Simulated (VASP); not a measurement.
# Al3GaO6 (R3) in VASP: a series of runs, part 3 of 3

VASP 6.6.1. Earlier steps stand in the parts before.

### 4 Single point, PBE, non-collinear spin, zero start, spin-orbit coupling

The input, INCAR:

```
SYSTEM = Al3GaO6
PREC = Accurate ; ENCUT = 520
EDIFF = 1E-6 ; ISMEAR = 0
SIGMA = 0.01 ; LREAL = .False.
LASPH = .True. ; NELM = 150
ALGO = Normal ; ISIF = 2
LWAVE = .False. ; LCHARG = .True.
LNONCOLLINEAR = .True. ; MAGMOM = 0 0 0 0 0 0 0 0 0 0 0 0 0 0 0 0 0 0 0 0 0 0 0 0 0 0 0 0 0 0
LORBIT = 11 ; LSORBIT = .True.
GGA_COMPAT = .False. ; LORBMOM = .True.
GGA = PE ; LVHAR = .True.
NBANDS = 78
```

The input, KPOINTS:

```
Automatic mesh
0
Gamma
  6 6 6
  0 0 0
```

The input, POSCAR:

```
Al3GaO6
1.0
    2.4077890398      1.3901376486      4.3678099106
   -2.4077890398      1.3901376486      4.3678099106
    0.0000000000     -2.7802753023      4.3678099090
Al Ga O
3 1 6
Direct
    0.8531575545      0.8531575545      0.8531575545
    0.6482043944      0.6482043944      0.6482043944
    0.3491418545      0.3491418545      0.3491418545
    0.1422502879      0.1422502879      0.1422502879
    0.7353943456      0.4568612171      0.0572660895
    0.9433608430      0.2487596475      0.5656037658
    0.0572660895      0.7353943456      0.4568612171
    0.4568612171      0.0572660895      0.7353943456
    0.5656037658      0.9433608430      0.2487596475
    0.2487596475      0.5656037658      0.9433608430
```

Potentials or basis: VASP PAW PBE potentials, release 64 (Al, Ga_d, O).

Launch:

```bash
> cat potpaw_PBE.64/Al/POTCAR potpaw_PBE.64/Ga_d/POTCAR potpaw_PBE.64/O/POTCAR > POTCAR
> mpirun -np 1 vasp_ncl > vasp.out
```

OUTCAR:

```text
SYSTEM = Al3GaO6
   PREC = Accurate
   ENCUT = 520
   EDIFF = 1E-6
   ISMEAR = 0
   LREAL = .False.
   LASPH = .True.
   NELM = 150
   ISIF = 2
   LNONCOLLINEAR = .True.
   LORBIT = 11
   LSORBIT = .True.
   GGA = PE

 ion  position               nearest neighbor table
   1  0.853  0.853  0.853-  10 1.86   6 1.86   9 1.86   8 1.98   5 1.98   7 1.98   2 2.69   4 2.84
                             4 2.84   4 2.84   2 3.25   2 3.25   2 3.25
   2  0.648  0.648  0.648-   6 1.86  10 1.86   9 1.86   8 1.97   7 1.97   5 1.97   1 2.69   3 2.82
                             3 2.82   3 2.82   1 3.25   1 3.25   1 3.25
   3  0.349  0.349  0.349-   7 1.86   5 1.86   8 1.86   9 1.96   6 1.96  10 1.96   4 2.71   2 2.82
                             2 2.82   2 2.82
   4  0.142  0.142  0.142-   5 1.90   7 1.90   8 1.90   9 2.08  10 2.08   6 2.08   3 2.71   1 2.84
                             1 2.84   1 2.84
   5  0.735  0.457  0.057-   3 1.86   4 1.90   2 1.97   1 1.98
   6  0.943  0.249  0.566-   1 1.86   2 1.86   3 1.96   4 2.08
   7  0.057  0.735  0.457-   3 1.86   4 1.90   2 1.97   1 1.98
   8  0.457  0.057  0.735-   3 1.86   4 1.90   2 1.97   1 1.98
   9  0.566  0.943  0.249-   1 1.86   2 1.86   3 1.96   4 2.08
  10  0.249  0.566  0.943-   1 1.86   2 1.86   3 1.96   4 2.08

  LATTYP: Found a trigonal (rhomboedric) cell.
 ALAT       =     5.1776147170
 COS(alpha) =     0.5674787972

  Lattice vectors:

 A1 = (   2.4077890398,   1.3901376486,   4.3678099106)
 A2 = (  -2.4077890398,   1.3901376486,   4.3678099106)
 A3 = (   0.0000000000,  -2.7802753023,   4.3678099090)

Analysis of symmetry for initial positions (statically):
=====================================================================
 Subroutine PRICEL returns:
 Original cell was already a primitive cell.

 Routine SETGRP: Setting up the symmetry group for a
 trigonal (rhombohedral) supercell.

 Subroutine GETGRP returns: Found  3 space group operations
 (whereof  3 operations were pure point group operations)
 out of a pool of 12 trial point group operations.

The static configuration has the point symmetry C_3 .

Analysis of symmetry for dynamics (positions and initial velocities):
=====================================================================
 Subroutine PRICEL returns:
 Original cell was already a primitive cell.

 Routine SETGRP: Setting up the symmetry group for a
 trigonal (rhombohedral) supercell.

 Subroutine GETGRP returns: Found  3 space group operations
 (whereof  3 operations were pure point group operations)
 out of a pool of 12 trial point group operations.

The dynamic configuration has the point symmetry C_3 .

Analysis of structural, dynamic, and magnetic symmetry:
=====================================================================
 Subroutine PRICEL returns:
 Original cell was already a primitive cell.

 Routine SETGRP: Setting up the symmetry group for a
 trigonal (rhombohedral) supercell.

 Subroutine GETGRP returns: Found  3 space group operations
 (whereof  3 operations were pure point group operations)
 out of a pool of 12 trial point group operations.

The overall configuration has the point symmetry C_3 .

 Subroutine INISYM returns: Found  3 space group operations
 (whereof  3 operations are pure point group operations),
 and found     1 'primitive' translations

----------------------------------------------------------------------------------------

                                     Primitive cell

  volume of cell :      87.7185

  direct lattice vectors                    reciprocal lattice vectors
     2.407789040  1.390137649  4.367809911     0.207659389  0.119892204  0.076315898
    -2.407789040  1.390137649  4.367809911    -0.207659389  0.119892204  0.076315898
     0.000000000 -2.780275302  4.367809909     0.000000000 -0.239784408  0.076315897

  length of vectors
     5.177614717  5.177614717  5.177614717     0.251636004  0.251636004  0.251636004

  position of ions in fractional coordinates (direct lattice)
[... 1960 lines left out ...]
  7        -0.000   0.000  -0.000
  8         0.000   0.000   0.000
  9        -0.000   0.000  -0.000
 10         0.000   0.000   0.000
 ----------------------------------------
            0.000  -0.000  -0.000

 orbital moment (y)

 # of ion     p       d       tot
 ----------------------------------------
  1        -0.000   0.000  -0.000
  2        -0.000   0.000  -0.000
  3         0.000   0.000   0.000
  4        -0.000  -0.000  -0.000
  5         0.000   0.000   0.000
  6         0.000   0.000   0.000
  7        -0.000   0.000  -0.000
  8        -0.000   0.000  -0.000
  9        -0.000   0.000  -0.000
 10        -0.000   0.000  -0.000
 ----------------------------------------
           -0.000  -0.000  -0.000

 orbital moment (z)

 # of ion     p       d       tot
 ----------------------------------------
  1         0.000   0.000   0.000
  2         0.000   0.000   0.000
  3        -0.000   0.000  -0.000
  4         0.000   0.000   0.000
  5         0.000   0.000   0.000
  6        -0.000   0.000  -0.000
  7         0.000   0.000   0.000
  8         0.000   0.000   0.000
  9        -0.000   0.000  -0.000
 10        -0.000   0.000  -0.000
 ----------------------------------------
            0.000   0.000   0.000

 Spin-Orbit-Coupling matrix elements

 Ion:    1  E_soc:     -0.0000888
 l=   1
     0.0000000    -0.0000146    -0.0000151
    -0.0000146     0.0000000    -0.0000146
    -0.0000151    -0.0000146     0.0000000
 l=   2
     0.0000000     0.0000000     0.0000000     0.0000000     0.0000000
     0.0000000     0.0000000     0.0000000     0.0000000     0.0000000
     0.0000000     0.0000000     0.0000000     0.0000000     0.0000000
     0.0000000     0.0000000     0.0000000     0.0000000     0.0000000
     0.0000000     0.0000000     0.0000000     0.0000000     0.0000000
 l=   3
     0.0000000     0.0000000     0.0000000     0.0000000     0.0000000     0.0000000     0.0000000
     0.0000000     0.0000000     0.0000000     0.0000000     0.0000000     0.0000000     0.0000000
     0.0000000     0.0000000     0.0000000     0.0000000     0.0000000     0.0000000     0.0000000
     0.0000000     0.0000000     0.0000000     0.0000000     0.0000000     0.0000000     0.0000000
[... 169 lines left out ...]
 l=   2
     0.0000000     0.0000000     0.0000000     0.0000000     0.0000000
     0.0000000     0.0000000     0.0000000     0.0000000     0.0000000
     0.0000000     0.0000000     0.0000000     0.0000000     0.0000000
     0.0000000     0.0000000     0.0000000     0.0000000     0.0000000
     0.0000000     0.0000000     0.0000000     0.0000000     0.0000000
 l=   3
     0.0000000     0.0000000     0.0000000     0.0000000     0.0000000     0.0000000     0.0000000
     0.0000000     0.0000000     0.0000000     0.0000000     0.0000000     0.0000000     0.0000000
     0.0000000     0.0000000     0.0000000     0.0000000     0.0000000     0.0000000     0.0000000
     0.0000000     0.0000000     0.0000000     0.0000000     0.0000000     0.0000000     0.0000000
     0.0000000     0.0000000     0.0000000     0.0000000     0.0000000     0.0000000     0.0000000
     0.0000000     0.0000000     0.0000000     0.0000000     0.0000000     0.0000000     0.0000000
     0.0000000     0.0000000     0.0000000     0.0000000     0.0000000     0.0000000     0.0000000

 total charge

# of ion       s       p       d       tot
------------------------------------------
    1        0.309   0.393   0.000   0.702
    2        0.312   0.399   0.000   0.711
    3        0.310   0.399   0.000   0.709
    4        0.676   0.770  10.279  11.725
    5        1.550   3.614   0.000   5.165
    6        1.550   3.616   0.000   5.165
    7        1.550   3.614   0.000   5.165
    8        1.550   3.614   0.000   5.165
    9        1.550   3.616   0.000   5.165
   10        1.550   3.616   0.000   5.165
--------------------------------------------------
tot         10.906  23.652  10.279  44.837

 magnetization (x)

# of ion       s       p       d       tot
------------------------------------------
    1        0.000   0.000   0.000   0.000
    2        0.000   0.000   0.000   0.000
    3        0.000   0.000   0.000   0.000
    4        0.000   0.000   0.000   0.000
    5        0.000  -0.000   0.000   0.000
    6        0.000   0.000   0.000   0.000
    7       -0.000   0.000   0.000   0.000
    8       -0.000  -0.000   0.000  -0.000
    9       -0.000  -0.000   0.000  -0.000
   10        0.000  -0.000   0.000  -0.000
--------------------------------------------------
tot         -0.000   0.000   0.000   0.000

 magnetization (y)

# of ion       s       p       d       tot
------------------------------------------
    1       -0.000  -0.000   0.000  -0.000
    2        0.000  -0.000   0.000  -0.000
    3        0.000   0.000   0.000   0.000
    4        0.000   0.000   0.000   0.000
    5       -0.000  -0.000   0.000  -0.000
    6        0.000  -0.000   0.000   0.000
    7        0.000  -0.000   0.000   0.000
    8       -0.000   0.000   0.000  -0.000
    9        0.000   0.000   0.000   0.000
   10       -0.000  -0.000   0.000  -0.000
--------------------------------------------------
tot          0.000  -0.000   0.000  -0.000

 magnetization (z)

# of ion       s       p       d       tot
------------------------------------------
    1        0.000   0.000   0.000   0.000
    2       -0.000   0.000   0.000   0.000
    3       -0.000  -0.000   0.000  -0.000
    4       -0.000  -0.000  -0.000  -0.000
    5       -0.000   0.000   0.000   0.000
    6        0.000   0.000   0.000   0.000
    7       -0.000   0.000   0.000   0.000
    8       -0.000   0.000   0.000   0.000
    9        0.000   0.000   0.000   0.000
   10        0.000   0.000   0.000   0.000
--------------------------------------------------
tot         -0.000   0.000  -0.000   0.000
```

Run time: 39 min. Hardware: 1 thread of Oxide Virtual Turin-like, shared host; peak memory 0.92 GiB.

What came out:

* Free energy: -70.8170 eV
* Pressure: 8.2 GPa
* Largest force: 0.171 eV/Å
* Net moment: 0.00 μB per cell
* Valence electrons inside the program's atomic spheres: Al 0.70, 0.71 (each value once); Ga 11.72; O 5.17

Forces in eV/Å, atoms in the order of the input:
```
Al   0.000  0.000  0.028
Al   0.000  0.000 -0.058
Al   0.000  0.000  0.007
Ga   0.000  0.000 -0.071
O   -0.164 -0.007 -0.048
O   -0.040 -0.087  0.079
O    0.088 -0.138 -0.048
O    0.076  0.145 -0.048
O    0.095  0.009  0.079
O   -0.055  0.078  0.079
```

Moments on the atoms (μB; x, y, z):
```
Al  0.00 0.00 0.00
Al  0.00 0.00 0.00
Al  0.00 0.00 0.00
Ga  0.00 0.00 0.00
O   0.00 0.00 0.00
O   0.00 0.00 0.00
O   0.00 0.00 0.00
O   0.00 0.00 0.00
O   0.00 0.00 0.00
O   0.00 0.00 0.00
```

Caveat: the cell stands under pressure.

### 5 Overview

```tsv
level	spin	smearing	gap on the mesh (eV)	pressure (GPa)	largest force (eV/Å)
r2SCAN	off	fermi-dirac 0.02 eV	5.79	0.2	0.13
r2SCAN	off	gaussian 0.01 eV	5.79	0.2	0.13
PBE	non-collinear, zero start, SOC	gaussian 0.01 eV	-	8.2	0.17
```

Alike in all rows: task single point; potentials or basis VASP PAW PBE potentials, release 64 (Al, Ga_d, O); cell a = 5.178 Å, angles 55.4°, 10 atoms; k mesh 6 × 6 × 6; cutoff (eV) 520.

The pressure there spans 0.2 GPa (r2SCAN) to 8.2 GPa (PBE); a positive pressure means that this level wants a larger cell, a negative one a smaller.

Caveats: the PAW data sets were made with another functional, which shifts forces and pressure a little (at least some runs); the cell stands under pressure (at least some runs).

Total energies depend on the potentials used, so only differences within one code and one set of settings carry meaning.
